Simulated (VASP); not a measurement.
Write the native input for VASP 6.6.1 that does the following.

```yaml
Task: single point
Functional: revPBE
Potentials_or_basis: VASP PAW PBE potentials, release 64 (Co_sv, O)
Cutoff: 700 eV
k_mesh: 11 × 11 × 11
Occupations: fermi-dirac, width 0.05 eV
Spin: collinear spin, ferromagnetic start
Starting_moments: "[2.0, 0.0] μB"
Dipole_correction: no
Further_INCAR_settings: ALGO = Normal; EDIFF = 1e-06; NBANDS = 22
```

The structure of CoO lies in POSCAR:

```
CoO
1.0
    1.5054695445      0.8691832468      2.4399269062
   -1.5054695445      0.8691832468      2.4399269062
    0.0000000000     -1.7383664936      2.4399269062
Co O
1 1
Direct
    0.0000000000      0.0000000000      0.0000000000
    0.5000000000      0.5000000000      0.5000000000
```

One way to write it, as run:

INCAR

```
PREC = Accurate ; ENCUT = 700
EDIFF = 1E-6 ; ISMEAR = -1
SIGMA = 0.05 ; LREAL = False
LASPH = True ; NELM = 200
ALGO = Normal ; ISIF = 2
LWAVE = False ; LCHARG = True
ISPIN = 2 ; MAGMOM = 2 0
LORBIT = 11 ; LMAXMIX = 4
GGA = RE ; LELF = True
LVHAR = True ; NBANDS = 22
GGA_COMPAT = False
```

KPOINTS

```
regular mesh
0
Gamma
  11 11 11
```

Potentials or basis: VASP PAW PBE potentials, release 64 (Co_sv, O).

Command:

```console
$ cat potpaw_PBE.64/Co_sv/POTCAR potpaw_PBE.64/O/POTCAR > POTCAR
$ mpirun -np 1 vasp_std > vasp.out
```

Results of the run:

```yaml
Pressure: 3.5 GPa
Net_moment: 2.92 μB per cell
Site_moments: Co +2.53; O +0.29 μB
Valence_electrons_inside_the_program's_atomic_spheres: Co 14.88; O 5.00
```

Caveat: the cell stands under pressure; the PAW data sets were made with another functional, which shifts forces and pressure a little; a cell with one magnetic atom can't hold antiferromagnetic order, which such compounds often take.

Run time: 3.5 min on 1 thread of Intel(R) Xeon(R) Platinum 8375C CPU @ 2.90GHz (Ice Lake), on a shared host, peak memory 0.27 GiB.
